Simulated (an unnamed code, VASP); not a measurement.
One calculation of W, two programs

The input INCAR:

```
PREC     = Accurate       # precision mode
ENCUT    = 520            # plane-wave cutoff, eV
EDIFF    = 1E-7           # SCF threshold, eV
ISMEAR   = 0              # smearing method
SIGMA    = 0.1            # smearing width, eV
LREAL    = F              # projectors in reciprocal space
LASPH    = T              # aspherical terms in the spheres
NELM     = 100            # most SCF steps
ALGO     = Fast           # electronic algorithm
ISIF     = 2              # what is computed and relaxed
LWAVE    = F              # write WAVECAR
LCHARG   = F              # write CHGCAR
GGA      = PS             # functional
NBANDS   = 66             # bands
```

The input KPOINTS:

```
Automatic mesh
0
Gamma
  8 8 8
```

File POSCAR:

```
W
1.0
    5.0830000000      0.0000000000      0.0000000000
    0.0000000000      5.0830000000      0.0000000000
    0.0000000000      0.0000000000      5.0830000000
W
8
Direct
    0.0000000000      0.0000000000      0.0000000000
    0.5000000000      0.5000000000      0.5000000000
    0.0000000000      0.5000000000      0.2500000000
    0.0000000000      0.5000000000      0.7500000000
    0.2500000000      0.0000000000      0.5000000000
    0.7500000000      0.0000000000      0.5000000000
    0.5000000000      0.7500000000      0.0000000000
    0.5000000000      0.2500000000      0.0000000000
```

Input for the unnamed code:

```yaml
crystal:
  lattice:
    - [5.083, 0.0, 0.0]
    - [0.0, 5.083, 0.0]
    - [0.0, 0.0, 5.083]
  atoms:
    - { symbol: W, position: [0.0, 0.0, 0.0] }
    - { symbol: W, position: [0.5, 0.5, 0.5] }
    - { symbol: W, position: [0.0, 0.5, 0.25] }
    - { symbol: W, position: [0.0, 0.5, 0.75] }
    - { symbol: W, position: [0.25, 0.0, 0.5] }
    - { symbol: W, position: [0.75, 0.0, 0.5] }
    - { symbol: W, position: [0.5, 0.75, 0.0] }
    - { symbol: W, position: [0.5, 0.25, 0.0] }
basis:
  ecutwfc: 420
kpoints:
  mp_grid: { grid: [8, 8, 8] }
hamiltonian:
  xc: pbesol
scf:
  occupations: { method: gaussian, width: 0.1 }
output:
  forces: true
  stress: true
  eigenvalues: true
  populations: true
```

Alike in both runs: task single point; functional PBEsol; k mesh 8 × 8 × 8; occupations gaussian, width 0.1 eV; no spin polarisation.

```csv
,VASP,unnamed code
version,VASP 6.6.1,unnamed code
potentials or method,"VASP PAW PBE potentials, release 64 (W_sv)","scalar-relativistic, plane waves, PAW"
plane-wave cutoff (eV),520,420
valence electrons in the cell,112,112
```

The unnamed code gave:

- gap on the k mesh at the Fermi level (eV): none
- pressure (GPa): -9.0

Problem. Which values does VASP return?

Solution. gap on the k mesh at the Fermi level (eV): none; pressure (GPa): -8.4.

VASP's potentials were made for PBE, not for PBEsol. A gap of «none» marks a metal or a gap that the smearing closes.

Spin-orbit coupling is off throughout.

Cost of the runs:

- unnamed code: 5.2 s of wall time on 2 threads of an Intel Xeon 6975P-C (Granite Rapids), started by `dft run input.yaml --threads 2 --pin off --max-ram 5120MiB --backend cpu --events-out ev --progress --plain --runs-dir out`.

Each run was timed once on a host shared with other jobs, which can slow it. A time includes anything else that the run computed. The unnamed code was a development build. These times show the scale of the cost.
